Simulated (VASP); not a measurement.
# HfB2 (P6/mmm) in VASP: a series of runs, part 2 of 3

VASP 6.6.1. Earlier steps stand in the parts before.

**3. Relaxation of cell and atoms, PBE+D3(BJ)**

This run uses another cell than the first one, of 9.90 Å³/atom.

INCAR reads:

```
PREC = Accurate
ENCUT = 600
EDIFF = 1E-6
ISMEAR = 0
SIGMA = 0.1
LREAL = False
LASPH = True
NELM = 100
ALGO = Normal
ISIF = 3
LWAVE = False
LCHARG = False
GGA = PE
IVDW = 12
IBRION = 2
NSW = 100
EDIFFG = -0.002
```

KPOINTS reads:

```
Automatic mesh
0
Gamma
  15 15 12
```

POSCAR reads:

```
HfB2
1.0
    3.1400000000      0.0000000000      0.0000000000
   -1.5700000000      2.7193197679      0.0000000000
    0.0000000000      0.0000000000      3.4800000000
Hf B
1 2
Direct
    0.0000000000      0.0000000000      0.0000000000
    0.3333333333      0.6666666667      0.5000000000
    0.6666666667      0.3333333333      0.5000000000
```

Potentials or basis: VASP PAW PBE potentials, release 64 (Hf_pv, B).

Run with:

```sh
$ cat potpaw_PBE.64/Hf_pv/POTCAR potpaw_PBE.64/B/POTCAR > POTCAR
$ mpirun -np 1 vasp_std > vasp.out
```

OUTCAR:

```text
PREC = Accurate
   ENCUT = 600
   EDIFF = 1E-6
   ISMEAR = 0
   LREAL = False
   LASPH = True
   NELM = 100
   ISIF = 3
   GGA = PE
   IVDW = 12
   IBRION = 2
   NSW = 100
   EDIFFG = -0.002
 IVDW          = 12

 ion  position               nearest neighbor table
   1  0.000  0.000  0.000-   2 2.51   3 2.51   2 2.51   3 2.51   3 2.51   3 2.51   2 2.51   2 2.51
                             3 2.51   3 2.51   2 2.51   2 2.51
   2  0.333  0.667  0.500-   3 1.81   3 1.81   3 1.81   1 2.51   1 2.51   1 2.51   1 2.51   1 2.51
                             1 2.51
   3  0.667  0.333  0.500-   2 1.81   2 1.81   2 1.81   1 2.51   1 2.51   1 2.51   1 2.51   1 2.51
                             1 2.51

  LATTYP: Found a hexagonal cell.
 ALAT       =     3.1400000000
 C/A-ratio  =     1.1082802548

  Lattice vectors:

 A1 = (   3.1400000000,   0.0000000000,   0.0000000000)
 A2 = (  -1.5700000000,   2.7193197679,   0.0000000000)
 A3 = (   0.0000000000,   0.0000000000,   3.4800000000)

Analysis of symmetry for initial positions (statically):
=====================================================================
 Subroutine PRICEL returns:
 Original cell was already a primitive cell.

 Routine SETGRP: Setting up the symmetry group for a
 hexagonal supercell.

 Subroutine GETGRP returns: Found 24 space group operations
 (whereof 24 operations were pure point group operations)
 out of a pool of 24 trial point group operations.

The static configuration has the point symmetry D_6h.

Analysis of symmetry for dynamics (positions and initial velocities):
=====================================================================
 Subroutine PRICEL returns:
 Original cell was already a primitive cell.

 Routine SETGRP: Setting up the symmetry group for a
 hexagonal supercell.

 Subroutine GETGRP returns: Found 24 space group operations
 (whereof 24 operations were pure point group operations)
 out of a pool of 24 trial point group operations.

The dynamic configuration has the point symmetry D_6h.

 Subroutine INISYM returns: Found 24 space group operations
 (whereof 24 operations are pure point group operations),
 and found     1 'primitive' translations

----------------------------------------------------------------------------------------

                                     Primitive cell

  volume of cell :      29.7146

  direct lattice vectors                    reciprocal lattice vectors
     3.140000000  0.000000000  0.000000000     0.318471338  0.183869512  0.000000000
    -1.570000000  2.719319768  0.000000000     0.000000000  0.367739025  0.000000000
     0.000000000  0.000000000  3.480000000     0.000000000  0.000000000  0.287356322

  length of vectors
     3.140000000  3.140000000  3.480000000     0.367739025  0.367739025  0.287356322

  position of ions in fractional coordinates (direct lattice)
     0.000000000  0.000000000  0.000000000
     0.333333333  0.666666667  0.500000000
     0.666666667  0.333333333  0.500000000

  ion indices of the primitive-cell ions
   primitive index   ion index
                 1           1
                 2           2
                 3           3

----------------------------------------------------------------------------------------

[... 49 lines left out ...]
  0.400000  0.200000  0.000000      6.000000
 [... further k-points ...]
   k-points           NKPTS =    189   k-points in BZ     NKDIM =    189   number of bands    NBANDS=     12
   number of dos      NEDOS =    301   number of ions     NIONS =      3
   total plane-waves  NPLWV =  21952
   dimension x,y,z NGX =    28 NGY =   28 NGZ =   28
   dimension x,y,z NGXF=    56 NGYF=   56 NGZF=   56
   ions per type =               1   2
   NGX,Y,Z   is equivalent  to a cutoff of  14.82, 14.82, 13.38 a.u.
   NGXF,Y,Z  is equivalent  to a cutoff of  29.65, 29.65, 26.75 a.u.
 SYSTEM =  unknown system
   PREC   = accura    normal or accurate (medium, high low for compatibility)
   ISTART =      0    job   : 0-new  1-cont  2-samecut
   ICHARG =      2    charge: 1-file 2-atom 10-const
   ISPIN  =      1    spin polarized calculation?
   LNONCOLLINEAR =      F non collinear calculations
   LSORBIT =      F    spin-orbit coupling
   LASPH  =      T    aspherical Exc in radial PAW
   ENCUT  =  600.0 eV  44.10 Ry    6.64 a.u.   6.27  6.27  6.95*2*pi/ulx,y,z
   NELM   =    100;   NELMIN=  2; NELMDL= -5     # of ELM steps
   EDIFF  = 0.1E-05   stopping-criterion for ELM
   LREAL  =      F    real-space projection
   EDIFFG = -.2E-02   stopping-criterion for IOM
   NSW    =    100    number of steps for IOM
   IBRION =      2    ionic relax: 0-MD 1-quasi-New 2-CG
   NFREE  =      1    steps in history (QN), initial steepest desc. (CG)
   ISIF   =      3    stress and relaxation
   ISYM   =      2    0-nonsym 1-usesym 2-fastsym
   POTIM  = 0.5000    time-step for ionic-motion
   TEBEG  =    0.0;   TEEND  =   0.0 temperature during run
   PSTRESS=    0.0 pullay stress
   NELECT =      16.0000    total number of electrons
   NUPDOWN=      -1.0000    fix difference up-down
   EMIN   =  10.00;   EMAX   =-10.00  energy-range for DOS
   EFERMI =   0.00;   METHOD = LEGACY
   ISMEAR =     0;   SIGMA  =   0.10  broadening in eV -4-tet -1-fermi 0-gaus
   EFERMI_NEDOS =   21; number of points for ismear=-14 and -15
   IALGO  =     38    algorithm
   IMIX   =      4    mixing-type and parameters
     AMIX     =   0.40;   BMIX     =  1.00
     AMIX_MAG =   1.60;   BMIX_MAG =  1.00
  volume/ion in A,a.u.               =       9.90        66.84
  Fermi-wavevector in a.u.,A,eV,Ry     =   1.331860  2.516850 24.134693  1.773850
  Thomas-Fermi vector in A             =   2.460838
   LORBIT       =      0    0 simple, 1 ext, 2 COOP (PROOUT), +10 PAW based schemes
   GGA     = PE    functional components
   LHFCALC =     F    Hartree Fock is set to
   AEXX    =    0.0000 exact exchange contribution
   IVDW    =    12    specifies the selected vdW correction
   LEPSILON=     F    determine dielectric tensor
   LRPA    =     F    only Hartree local field effects (RPA)
 conjugate gradient relaxation of ions
 non-spin polarized calculation
 Gauss-broadening in eV      SIGMA  =   0.10
  energy-cutoff  :      600.00
  volume of cell :       29.71
 maximum number of plane-waves:      1010
 NGX is ok and might be reduce to    28

--------------------------------------- Ionic step        1  -------------------------------------------

 number of electron      15.9999999 magnetization

 Free energy of the ion-electron system (eV)
  ---------------------------------------------------
  ext. energy  EPLUGINS =         0.00000000
  ---------------------------------------------------
  free energy    TOTEN  =       -26.40340934 eV

  energy without entropy =      -26.40229051  energy(sigma->0) =      -26.40284993

------------------------ aborting loop because EDIFF is reached ----------------------------------------

 Edisp (eV)   -1.08509

 E8    (eV) :    -0.4884
[... 108 lines left out ...]
  FREE ENERGIE OF THE ION-ELECTRON SYSTEM (eV)
  ---------------------------------------------------
  free  energy   TOTEN  =       -27.4978116232 eV

  energy  without entropy=      -27.4967115405  energy(sigma->0) =      -27.49726158

[... ionic steps 4 to 10 ...]

--------------------------------------- Ionic step       11  -------------------------------------------

 number of electron      16.0000000 magnetization

------------------------ aborting loop because EDIFF is reached ----------------------------------------
[... 77 lines left out ...]
--------------------------------------- Ionic step       13  -------------------------------------------

 number of electron      16.0000000 magnetization

 Free energy of the ion-electron system (eV)
  ---------------------------------------------------
  ext. energy  EPLUGINS =         0.00000000
  ---------------------------------------------------
  free energy    TOTEN  =       -26.39053273 eV

  energy without entropy =      -26.38942458  energy(sigma->0) =      -26.38997865

 E-fermi :   7.8540     XC(G=0): -12.6897

 val. band max:        7.8133541983   @ k =   0.4000   0.1333   0.0000
 cond. band min:       7.8664133116   @ k =   0.0667   0.0667   0.4167
 fundamental gap:      0.0530591133
 Fermi energy:         7.8540161587

 k-point     1 :       0.0000    0.0000    0.0000
  band No.  band energies     occupation
      1     -22.7458      2.00000
      2     -22.2208      2.00000
      3     -22.2208      2.00000
      4      -6.0406      2.00000
      5       4.7742      2.00000
      6       4.8871      2.00000
      7       4.8871      2.00000
      8       5.0519      2.00000
      9      11.9530      0.00000
     10      11.9530      0.00000
     11      12.5963      0.00000
     12      12.5963      0.00000
[... 331 lines left out ...]
 k-point    24 :       0.4000    0.2000    0.0000
  band No.  band energies     occupation
      1     -22.9392      2.00000
      2     -22.5923      2.00000
      3     -22.5907      2.00000
      4      -1.3469      2.00000
      5      -0.9790      2.00000
      6       1.6939      2.00000
      7       4.1918      2.00000
      8       6.7474      2.00000
      9       7.5788      1.99990
     10      10.8685      0.00000
     11      12.5613      0.00000
     12      14.8585      0.00000

 [... further k-points ...]

------------------------ aborting loop because EDIFF is reached ----------------------------------------

 Edisp (eV)   -1.10729

 E8    (eV) :    -0.4984
[... 26 lines left out ...]
  FREE ENERGIE OF THE ION-ELECTRON SYSTEM (eV)
  ---------------------------------------------------
  free  energy   TOTEN  =       -27.4978263019 eV

  energy  without entropy=      -27.4967181535  energy(sigma->0) =      -27.49727223

 reached required accuracy - stopping structural energy minimisation
```

CONTCAR:

```text
HfB2
   1.00000000000000
     3.1194752797781682   -0.0000000000000000    0.0000000000000000
    -1.5597376398890841    2.7015448387819947   -0.0000000000000000
     0.0000000000000000   -0.0000000000000000    3.4569992296532028
  Hf              B
     1     2
Direct
     1.0000000000000000    0.0000000000000000    0.0000000000000000
     0.3333333332999970    0.6666666667000030    0.5000000000000000
     0.6666666667000030    0.3333333332999970    0.5000000000000000

  0.00000000E+00  0.00000000E+00  0.00000000E+00
  0.00000000E+00  0.00000000E+00  0.00000000E+00
  0.00000000E+00  0.00000000E+00  0.00000000E+00
```

Wall time 4 min (1 thread of Intel Xeon 6975P-C (Granite Rapids), shared host); peak memory 0.25 GiB.

What came out:

| Item | Value |
| --- | --- |
| Free energy | -27.4978 eV |
| Relaxed volume | 9.71 Å³/atom |
| Relaxed cell | a = 3.119 Å, b = 3.119 Å, c = 3.457 Å, α = 90.00°, β = 90.00°, γ = 120.00° |
| Space group after relaxing (to 0.1 Å) | P6/mmm (No. 191) |
| Energy gained by relaxing | 3.1 meV/atom |
| Ionic steps | 13 |
| Pressure after relaxing | 0.0 GPa |
| Band gap on the k mesh | zero (bands 8 and 9 overlap by 1.06 eV) |
| Dispersion energy per atom | -0.369 eV |

The path:
| step | energy change (eV) | largest force (eV/Å) | pressure (GPa) | volume (Å³) |
| --- | --- | --- | --- | --- |
| 1 | 0.0000 | 0.0000 | -5.04 | 29.71 |
| 2 | 0.0070 | 0.0000 | 7.17 | 28.40 |
| 3 | -0.0093 | 0.0000 | -0.02 | 29.14 |
| 4 | -0.0093 | 0.0000 | 0.07 | 29.13 |
| 5 | -0.0093 | 0.0000 | -0.08 | 29.14 |
| 6 | -0.0093 | 0.0000 | -0.09 | 29.14 |
| 7 | -0.0093 | 0.0000 | -0.06 | 29.14 |
| 8 | -0.0093 | 0.0000 | 0.05 | 29.13 |
| 9 | -0.0093 | 0.0000 | 0.05 | 29.13 |
| 10 | -0.0093 | 0.0000 | 0.03 | 29.13 |
| 11 | -0.0093 | 0.0000 | 0.00 | 29.13 |
| 12 | -0.0093 | 0.0000 | 0.00 | 29.13 |
| 13 | -0.0093 | 0.0000 | 0.00 | 29.13 |

Final structure:
```
Hf B
1.0
     3.11948    0.00000    0.00000
    -1.55974    2.70154    0.00000
     0.00000    0.00000    3.45700
Hf B
1 2
Direct
  0.00000 0.00000 0.00000
  0.33333 0.66667 0.50000
  0.66667 0.33333 0.50000
```

Caveat: spin-orbit coupling is left out, which moves the levels of the heavy elements.

(Continued in part 3 of 3.)

The gap in the log of VASP goes by the Fermi energy; the results here count the filled bands.